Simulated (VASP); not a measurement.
# ZnO in VASP: single point with PBE

Aim: the single point of ZnO with PBE.

Everything below comes from runs of VASP 6.6.1. Logs are shortened: lines on timing, memory, paths and dates and some standing lists are left out, and cuts for length are marked.

**1. The cell of the first run**

The typed cell holds 4 atoms: a = 3.280 Å, b = 3.280 Å, c = 5.294 Å, α = 90.00°, β = 90.00°, γ = 120.00°.

**2. Single point, PBE**

File INCAR:

```
SYSTEM = ZnO
ALGO = Normal
EDIFF = 1E-6
ENCUT = 600
GGA = PE
GGA_COMPAT = .False.
ISIF = 2
ISMEAR = -1
LASPH = .True.
LCHARG = .True.
LELF = .True.
LREAL = .False.
LVHAR = .True.
LWAVE = .False.
NBANDS = 26
NELM = 120
PREC = Accurate
SIGMA = 0.01
```

File KPOINTS:

```
k-points
0
Gamma
  6 6 4
  0 0 0
```

File POSCAR:

```
ZnO
1.0
    3.2799149526      0.0000000000      0.0000000000
   -1.6399574763      2.8404896712      0.0000000000
    0.0000000000      0.0000000000      5.2940485280
Zn O
2 2
Direct
    0.6698984625      0.3300006176      0.4998021045
    0.3300006181      0.6698984625     -0.0001978957
    0.6650880839      0.3350128358      0.8805078960
    0.3350128363      0.6650880839      0.3805078959
```

Potentials or basis: VASP PAW PBE potentials, release 64 (Zn, O).

Started as:

```console
> cat potpaw_PBE.64/Zn/POTCAR potpaw_PBE.64/O/POTCAR > POTCAR
> mpirun -np 1 vasp_std > vasp.out
```

OUTCAR:

```text
SYSTEM = ZnO
   EDIFF = 1E-6
   ENCUT = 600
   GGA = PE
   ISIF = 2
   ISMEAR = -1
   LASPH = .True.
   LREAL = .False.
   NELM = 120
   PREC = Accurate

 ion  position               nearest neighbor table
   1  0.670  0.330  0.500-   4 1.99   4 1.99   4 2.01   3 2.02
   2  0.330  0.670  1.000-   3 1.99   3 1.99   3 2.01   4 2.02
   3  0.665  0.335  0.881-   2 1.99   2 1.99   2 2.01   1 2.02
   4  0.335  0.665  0.381-   1 1.99   1 1.99   1 2.01   2 2.02

  LATTYP: Found a hexagonal cell.
 ALAT       =     3.2799149526
 C/A-ratio  =     1.6140810370

  Lattice vectors:

 A1 = (   3.2799149526,   0.0000000000,   0.0000000000)
 A2 = (  -1.6399574763,   2.8404896712,   0.0000000000)
 A3 = (   0.0000000000,   0.0000000000,   5.2940485280)

Analysis of symmetry for initial positions (statically):
=====================================================================
 Subroutine PRICEL returns:
 Original cell was already a primitive cell.

 Routine SETGRP: Setting up the symmetry group for a
 hexagonal supercell.

 Subroutine GETGRP returns: Found  2 space group operations
 (whereof  1 operations were pure point group operations)
 out of a pool of 24 trial point group operations.

The static configuration has the point symmetry C_1 .
 The point group associated with its full space group is C_1h.

Analysis of symmetry for dynamics (positions and initial velocities):
=====================================================================
 Subroutine PRICEL returns:
 Original cell was already a primitive cell.

 Routine SETGRP: Setting up the symmetry group for a
 hexagonal supercell.

 Subroutine GETGRP returns: Found  2 space group operations
 (whereof  1 operations were pure point group operations)
 out of a pool of 24 trial point group operations.

The dynamic configuration has the point symmetry C_1 .
 The point group associated with its full space group is C_1h.

 Subroutine INISYM returns: Found  2 space group operations
 (whereof  1 operations are pure point group operations),
 and found     1 'primitive' translations

----------------------------------------------------------------------------------------

                                     Primitive cell

  volume of cell :      49.3223

  direct lattice vectors                    reciprocal lattice vectors
     3.279914953  0.000000000  0.000000000     0.304885954  0.176025988  0.000000000
    -1.639957476  2.840489671  0.000000000     0.000000000  0.352051975  0.000000000
     0.000000000  0.000000000  5.294048528     0.000000000  0.000000000  0.188891355

  length of vectors
     3.279914953  3.279914953  5.294048528     0.352051975  0.352051975  0.188891355

  position of ions in fractional coordinates (direct lattice)
     0.669898463  0.330000618  0.499802104
     0.330000618  0.669898463  0.999802104
     0.665088084  0.335012836  0.880507896
     0.335012836  0.665088084  0.380507896

  ion indices of the primitive-cell ions
   primitive index   ion index
                 1           1
                 2           2
                 3           3
                 4           4

----------------------------------------------------------------------------------------

 KPOINTS: k-points

Automatic generation of k-mesh.
 Grid dimensions read from file:
 generate k-points for:    6    6    4

 Generating k-lattice:

  Cartesian coordinates                     Fractional coordinates (reciprocal lattice)
     0.050814326  0.029337665  0.000000000     0.166666667  0.000000000  0.000000000
     0.000000000  0.058675329  0.000000000     0.000000000  0.166666667  0.000000000
     0.000000000  0.000000000  0.047222839     0.000000000  0.000000000  0.250000000

  Length of vectors
     0.058675329  0.058675329  0.047222839

  Shift w.r.t. Gamma in fractional coordinates (k-lattice)
     0.000000000  0.000000000  0.000000000

 Subroutine IBZKPT returns following result:
 ===========================================

 Found     47 irreducible k-points:

 Following reciprocal coordinates:
            Coordinates               Weight
  0.000000  0.000000  0.000000      1.000000
  0.166667 -0.000000  0.000000      4.000000
 -0.166667  0.166667  0.000000      2.000000
  0.333333 -0.000000  0.000000      4.000000
 -0.333333  0.333333  0.000000      2.000000
  0.500000 -0.000000  0.000000      2.000000
[... 16 lines left out ...]
  0.166667  0.166667  0.250000      2.000000
 -0.166667  0.333333  0.250000      4.000000
 [... further k-points ...]
   k-points           NKPTS =     47   k-points in BZ     NKDIM =     47   number of bands    NBANDS=     26
   number of dos      NEDOS =    301   number of ions     NIONS =      4
   total plane-waves  NPLWV =  32928
   dimension x,y,z NGX =    28 NGY =   28 NGZ =   42
   dimension x,y,z NGXF=    56 NGYF=   56 NGZF=   84
   ions per type =               2   2
   NGX,Y,Z   is equivalent  to a cutoff of  14.19, 14.19, 13.19 a.u.
   NGXF,Y,Z  is equivalent  to a cutoff of  28.38, 28.38, 26.38 a.u.
 SYSTEM =  ZnO
   PREC   = accura    normal or accurate (medium, high low for compatibility)
   ISTART =      0    job   : 0-new  1-cont  2-samecut
   ICHARG =      2    charge: 1-file 2-atom 10-const
   ISPIN  =      1    spin polarized calculation?
   LNONCOLLINEAR =      F non collinear calculations
   LSORBIT =      F    spin-orbit coupling
   LASPH  =      T    aspherical Exc in radial PAW
   ENCUT  =  600.0 eV  44.10 Ry    6.64 a.u.   6.55  6.55 10.57*2*pi/ulx,y,z
   NELM   =    120;   NELMIN=  2; NELMDL= -5     # of ELM steps
   EDIFF  = 0.1E-05   stopping-criterion for ELM
   LREAL  =      F    real-space projection
   EDIFFG = 0.1E-04   stopping-criterion for IOM
   NSW    =      0    number of steps for IOM
   IBRION =     -1    ionic relax: 0-MD 1-quasi-New 2-CG
   NFREE  =      0    steps in history (QN), initial steepest desc. (CG)
   ISIF   =      2    stress and relaxation
   ISYM   =      2    0-nonsym 1-usesym 2-fastsym
   POTIM  = 0.5000    time-step for ionic-motion
   TEBEG  =    0.0;   TEEND  =   0.0 temperature during run
   PSTRESS=    0.0 pullay stress
   NELECT =      36.0000    total number of electrons
   NUPDOWN=      -1.0000    fix difference up-down
   EMIN   =  10.00;   EMAX   =-10.00  energy-range for DOS
   EFERMI =   0.00;   METHOD = LEGACY
   ISMEAR =    -1;   SIGMA  =   0.01  broadening in eV -4-tet -1-fermi 0-gaus
   EFERMI_NEDOS =   21; number of points for ismear=-14 and -15
   IALGO  =     38    algorithm
   IMIX   =      4    mixing-type and parameters
     AMIX     =   0.40;   BMIX     =  1.00
     AMIX_MAG =   1.60;   BMIX_MAG =  1.00
  volume/ion in A,a.u.               =      12.33        83.21
  Fermi-wavevector in a.u.,A,eV,Ry     =   1.473990  2.785436 29.560635  2.172645
  Thomas-Fermi vector in A             =   2.588816
   LORBIT       =      0    0 simple, 1 ext, 2 COOP (PROOUT), +10 PAW based schemes
   GGA     = PE    functional components
   LHFCALC =     F    Hartree Fock is set to
   AEXX    =    0.0000 exact exchange contribution
   IVDW    =     0    specifies the selected vdW correction
   LEPSILON=     F    determine dielectric tensor
   LRPA    =     F    only Hartree local field effects (RPA)
 non-spin polarized calculation
  energy-cutoff  :      600.00
  volume of cell :       49.32
 maximum number of plane-waves:      1677
 NGX is ok and might be reduce to    28
   NGX = 13   NGY = 13   NGZ = 21

 number of electron      36.0000015 magnetization

 Free energy of the ion-electron system (eV)
  ---------------------------------------------------
  ext. energy  EPLUGINS =         0.00000000
  ---------------------------------------------------
  free energy    TOTEN  =       -17.86087869 eV

  energy without entropy =      -17.86087869  energy(sigma->0) =      -17.86087869

 E-fermi :   1.1040     XC(G=0): -10.7222

 val. band max:        0.8975607732   @ k =   0.0000   0.0000   0.0000
 cond. band min:       1.6215134536   @ k =   0.0000   0.0000   0.0000
 fundamental gap:      0.7239526803
 Fermi energy:         1.1040226386

 k-point     1 :       0.0000    0.0000    0.0000
  band No.  band energies     occupation
      1     -16.9227      2.00000
      2     -16.2575      2.00000
      3      -4.6669      2.00000
      4      -4.6358      2.00000
      5      -4.5889      2.00000
      6      -4.4758      2.00000
[... 18 lines left out ...]
     25      14.7870      0.00000
     26      14.8471      0.00000

 k-point     2 :       0.1667   -0.0000    0.0000
  band No.  band energies     occupation
      1     -16.7859      2.00000
      2     -16.1980      2.00000
      3      -4.7871      2.00000
      4      -4.5634      2.00000
      5      -4.5392      2.00000
      6      -4.4581      2.00000
[... 18 lines left out ...]
     25      14.6768      0.00000
     26      15.0030      0.00000

 k-point     3 :      -0.1667    0.1667    0.0000
  band No.  band energies     occupation
      1     -16.7861      2.00000
      2     -16.1986      2.00000
      3      -4.7708      2.00000
      4      -4.5889      2.00000
      5      -4.5318      2.00000
      6      -4.4697      2.00000
[... 18 lines left out ...]
     25      14.7332      0.00000
     26      14.9909      0.00000

 k-point     4 :       0.3333   -0.0000    0.0000
  band No.  band energies     occupation
      1     -16.4795      2.00000
      2     -16.0979      2.00000
      3      -4.9113      2.00000
      4      -4.5808      2.00000
      5      -4.4324      2.00000
      6      -4.2338      2.00000
[... 18 lines left out ...]
     25      14.1307      0.00000
     26      14.7502      0.00000
[... 496 lines left out ...]
      1     -16.2518      2.00000
      2     -16.1106      2.00000
      3      -4.9205      2.00000
      4      -4.7951      2.00000
      5      -4.3609      2.00000
      6      -4.0650      2.00000
[... 18 lines left out ...]
     25      14.0786      0.00000
     26      14.7392      0.00000

 k-point    23 :       0.1667    0.1667    0.2500
  band No.  band energies     occupation
      1     -16.4973      2.00000
      2     -16.1825      2.00000
      3      -4.8861      2.00000
      4      -4.7337      2.00000
      5      -4.4472      2.00000
      6      -4.4110      2.00000
[... 18 lines left out ...]
     25      13.2109      0.00000
     26      15.3318      0.00000

 k-point    24 :      -0.1667    0.3333    0.2500
  band No.  band energies     occupation
      1     -16.4976      2.00000
      2     -16.1838      2.00000
      3      -4.8725      2.00000
      4      -4.7360      2.00000
      5      -4.4393      2.00000
      6      -4.4300      2.00000
[... 18 lines left out ...]
     25      13.2410      0.00000
     26      15.3454      0.00000

 [... further k-points ...]
[... 5 lines left out ...]
  --------------------------------------------------------------------------------------
  -------------------------------------------------------------------------------------
  Total        0.2285102      0.3301080      0.0652571      0.0879863      0.0023630      0.0013643
  in kB        7.4228793     10.7231645      2.1198003      2.8581309      0.0767602      0.0443175
  external PRESSURE =       6.7552814 kB  Pullay stress =       0.0000000 kB

 VOLUME and BASIS-vectors are now :
 -----------------------------------------------------------------------------
  energy-cutoff  :      600.00
  volume of cell :       49.32
      direct lattice vectors                 reciprocal lattice vectors
     3.279914953  0.000000000  0.000000000     0.304885954  0.176025988  0.000000000
    -1.639957476  2.840489671  0.000000000     0.000000000  0.352051975  0.000000000
     0.000000000  0.000000000  5.294048528     0.000000000  0.000000000  0.188891355

 POSITION                                       TOTAL-FORCE (eV/Angst)
 -----------------------------------------------------------------------------------
      1.65602      0.93736      2.64598        -0.063003      0.039055      0.051596
     -0.01623      1.90284      5.29300         0.065324     -0.035035      0.051596
      1.63203      0.95160      4.66145        -0.037367      0.018894     -0.051596
      0.00810      1.88918      2.01443         0.035046     -0.022914     -0.051596
 -----------------------------------------------------------------------------------
    total drift:                                0.000007      0.000016      0.000664

  FREE ENERGIE OF THE ION-ELECTRON SYSTEM (eV)
  ---------------------------------------------------
  free  energy   TOTEN  =       -17.8608786909 eV

  energy  without entropy=      -17.8608786909  energy(sigma->0) =      -17.86087869
```

It took 69 s on 1 thread of AMD EPYC 7R13 (Zen 3), shared host; peak memory 0.18 GiB.

Results:

- Free energy: -17.8609 eV
- Pressure: 0.7 GPa
- Largest force: 0.090 eV/Å
- Band gap on the k mesh: 0.72 eV

Forces in eV/Å, atoms in the order of the input:
```
Zn  -0.063  0.039  0.052
Zn   0.065 -0.035  0.052
O   -0.037  0.019 -0.052
O    0.035 -0.023 -0.052
```

Stress tensor (GPa, compression positive):
```
0.74 0.29 0.00
0.29 1.07 0.01
0.00 0.01 0.21
```

Levels at points of the mesh, in eV from the valence-band top:
```tsv
k point	band 15	band 16	band 17	band 18	band 19	band 20	band 21	band 22
(0.00, 0.00, 0.00)	-0.73	-0.09	-0.01	0.00	0.72	5.08	8.06	12.65
(0.50, 0.00, 0.00)	-2.71	-2.15	-1.24	-0.82	5.62	6.84	7.50	8.24
(0.50, 0.50, 0.00)	-2.74	-2.14	-1.21	-0.80	5.61	6.78	7.59	8.28
(0.00, 0.00, 0.50)	-0.37	-0.37	-0.36	-0.36	3.36	3.36	9.89	9.89
(0.50, 0.00, 0.50)	-1.45	-1.45	-1.33	-1.32	5.65	5.65	8.21	8.21
(0.50, 0.50, 0.50)	-1.43	-1.43	-1.29	-1.29	5.61	5.61	8.25	8.25
```

Caveat: semilocal functionals underestimate gaps, and a narrow one can read as zero.
